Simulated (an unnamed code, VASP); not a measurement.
# Two plane-wave programs on Zn3Sb4O6F6

```xyz
19
Lattice="-4.0813 4.0813 4.0813 4.0813 -4.0813 4.0813 4.0813 4.0813 -4.0813" Properties=species:S:1:pos:R:3 pbc="T T T"
Zn    4.0813    0.0000    0.0000
Zn    0.0000    4.0813    0.0000
Zn    0.0000    0.0000    4.0813
Sb   -1.3192    1.3192    1.3192
Sb    1.3192    1.3192   -1.3192
Sb    1.3192   -1.3192    1.3192
Sb    2.7620    2.7620    2.7620
O     6.1108    0.0000    0.0000
O     0.0000    2.0517    0.0000
O     2.0517    0.0000    0.0000
O     0.0000    6.1108    0.0000
O     0.0000    0.0000    2.0517
O     0.0000    0.0000    6.1108
F     4.0813    0.0000    2.0406
F     0.0000    4.0813    2.0406
F     2.0406    4.0813    0.0000
F     2.0406    0.0000    4.0813
F     0.0000    2.0406    4.0813
F     4.0813    2.0406    0.0000
```

Alike in both runs: functional PBEsol; k mesh 6 × 6 × 6; occupations fermi-dirac, width 0.02 eV; no spin polarisation.

The unnamed code relaxed the structure, and its values are those at the end. VASP's run is a single point on that final structure, the one shown.

```csv
,VASP,unnamed code
version,VASP 6.6.1,unnamed code
potentials or method,"VASP PAW PBE potentials, release 64 (Zn, Sb, O, F)",PAW plane waves
plane-wave cutoff (eV),520,420
valence electrons in the cell,134,174
```

```csv
,VASP,unnamed code,unnamed code less VASP
gap on the k mesh at the Fermi level (eV),2.82,2.85,+0.035
pressure (GPa),0.4,0.0,-0.35
rms of the force components (eV/Å),0.037,0.000,-0.0371
```

VASP's potentials were made for PBE, not for PBEsol, and the unnamed code warns of the same on its side. The functional is the same, so the differences come from potentials, cutoffs and numerics. VASP's potentials hold 134 valence electrons a cell and the unnamed code's 174, so a difference there can come from the potentials and not from the codes.

Spin-orbit coupling is off throughout.

Cost of the runs:

|  | unnamed code | VASP |
| --- | --- | --- |
| wall time | 66 s | not given |
| run on | 6 threads | 1 core |
| processor | Intel Xeon Platinum 8259CL (Skylake/Cascade Lake) | Intel Xeon 8259CL |
| launch command | `dft run input.yaml --threads 6 --pin off --max-ram 14336MiB --backend cpu --events-out ev --progress --plain --runs-dir out` | `mpirun -np 1 vasp_std > vasp.out` |

Each run was timed once on a host shared with other jobs, which can slow it. The unnamed code's time covers its whole relaxation, of 8 steps. The unnamed code was a development build.
